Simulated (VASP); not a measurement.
The system is Mg3CdSe2O2.

```xyz
8
Lattice="3.3592 0.0000 0.0000 -1.6796 2.9091 0.0000 0.0000 0.0000 14.9323" Properties=species:S:1:pos:R:3 pbc="T T T"
Mg    1.6796    0.9697    8.7786
Mg    1.6796    0.9697   13.5961
Mg    0.0000    0.0000    1.3388
Cd    0.0000    0.0000    6.1941
Se    0.0000    0.0000   11.1955
Se    1.6796    0.9697    3.7564
O     0.0000    1.9394    7.4014
O     0.0000    1.9394    0.0023
```

The cell was generated, and may not be a known phase.

* Program: VASP 6.6.1
* Task: relaxation of cell and atoms
* Functional: PBE
* Potentials or basis: VASP PAW PBE potentials, release 64 (Mg, Cd, Se, O)
* Cutoff: 600 eV
* k mesh: 4 × 4 × 1
* Occupations: gaussian, width 0.15 eV
* Spin: no spin polarisation

At the start: pressure -5.8 GPa; volume 18.24 Å³/atom.

Question: How do energy, volume and symmetry change on relaxing?

Answer: Over 15 steps the energy falls by 350.3 meV/atom and the volume is 15.91 Å³/atom (-12.8 %); space group P3m1 (No. 156, to 0.1 Å) before and after.

Step by step:
| step | energy change (eV) | largest force (eV/Å) | pressure (GPa) | volume (Å³) |
| --- | --- | --- | --- | --- |
| 1 | 0.0000 | 2.2463 | -5.84 | 145.92 |
| 2 | -1.2969 | 2.0731 | -0.62 | 132.03 |
| 3 | -1.7568 | 1.5568 | 4.70 | 122.90 |
| 4 | -0.8685 | 2.2796 | 25.17 | 105.03 |
| 5 | -1.7749 | 1.5976 | 7.82 | 119.12 |
| 6 | -2.4968 | 1.2154 | 4.15 | 121.79 |
| 7 | -2.5978 | 1.0158 | 2.94 | 123.30 |
| 8 | -2.6063 | 1.0374 | 3.09 | 123.04 |
| 9 | -2.7526 | 0.6814 | -0.35 | 127.66 |
| 10 | -2.7643 | 0.4949 | -1.44 | 129.37 |
| 11 | -2.7945 | 0.2160 | -0.28 | 127.73 |
| 12 | -2.7967 | 0.1329 | 0.14 | 127.16 |
| 13 | -2.7990 | 0.0944 | 0.04 | 127.30 |
| 14 | -2.8011 | 0.0967 | -0.24 | 127.67 |
| 15 | -2.8025 | 0.0515 | -0.02 | 127.29 |

Final structure:
```
Mg Cd Se O
1.0
     3.52923    0.00000    0.00000
    -1.76461    3.05640    0.00000
     0.00000    0.00000   11.80103
Mg Cd Se O
3 1 2 2
Direct
  0.66667 0.33333 0.60578
  0.66667 0.33333 0.89480
  0.00000 0.00000 0.09272
  0.00000 0.00000 0.39528
  0.00000 0.00000 0.75472
  0.66667 0.33333 0.23889
  0.33333 0.66667 0.51833
  0.33333 0.66667 0.99947
```

Caveat: the k points lie up to 0.53 Å⁻¹ apart in the final cell; a cell axis changed by over 15 % at a fixed basis, so the end point is rough; the relaxation stopped at a loose force limit of 0.08 eV/Å, so its end isn't a converged minimum.

Time and hardware: the PBE cell relaxation behind this (8 atoms in its input) took 4.7 min on one MPI rank of Intel Xeon 8481C. The command was `mpirun -np 1 vasp_std > vasp.out`. The host was shared, so the time is rough.
